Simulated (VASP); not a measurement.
Set up this calculation in VASP 6.6.1, as the native input.

```yaml
Task: single point
Functional: LDA
Potentials_or_basis: VASP PAW LDA potentials, release 64 (Pb_d, O_h)
Cutoff: 1340 eV
k_mesh: 4 × 4 × 4
Occupations: gaussian, width 0.1 eV
Spin: no spin polarisation
Dipole_correction: no
Further_INCAR_settings: ALGO = Normal; EDIFF = 1e-06; NBANDS = 28
```

The structure of PbO lies in POSCAR:

```
PbO
1.0
    3.9744000000      0.0000000000      0.0000000000
    0.0000000000      3.9744000000      0.0000000000
    0.0000000000      0.0000000000      5.0220000000
Pb O
2 2
Direct
    0.0000000000      0.5000000000      0.2351000000
    0.5000000000      0.0000000000      0.7649000000
    0.0000000000      0.0000000000      0.0000000000
    0.5000000000      0.5000000000      0.0000000000
```

These files were run (other wordings do the same):

INCAR

```
SYSTEM = PbO
PREC     = Accurate       ! precision mode
ENCUT    = 1340           ! plane-wave cutoff, eV
EDIFF    = 1E-6           ! SCF threshold, eV
ISMEAR   = 0              ! smearing method
SIGMA    = 0.1            ! smearing width, eV
LREAL    = .FALSE.        ! projectors in reciprocal space
LASPH    = .TRUE.         ! aspherical terms in the spheres
NELM     = 120            ! most SCF steps
ALGO     = Normal         ! electronic algorithm
ISIF     = 2              ! what is computed and relaxed
LWAVE    = .FALSE.        ! write WAVECAR
LCHARG   = .FALSE.        ! write CHGCAR
GGA      = CA             ! functional
NBANDS   = 28             ! bands
GGA_COMPAT= .FALSE.
```

KPOINTS

```
Automatic mesh
0
G
  4 4 4
  0 0 0
```

Potentials or basis: VASP PAW LDA potentials, release 64 (Pb_d, O_h).

Run with:

```bash
$ cat potpaw_LDA.64/Pb_d/POTCAR potpaw_LDA.64/O_h/POTCAR > POTCAR
$ mpirun -np 1 vasp_std > vasp.out
```

It gave:

The pressure is -1.7 GPa, the largest force is 0.107 eV/Å and the band gap on the k mesh is 1.20 eV (least direct gap 2.26 eV).

Caveat: spin-orbit coupling is left out, which moves the levels of the heavy elements.

It took 2.4 min on 1 thread of AMD EPYC 7R43 64-Core Processor (Zen 3), on a shared host, peak memory 0.32 GiB.
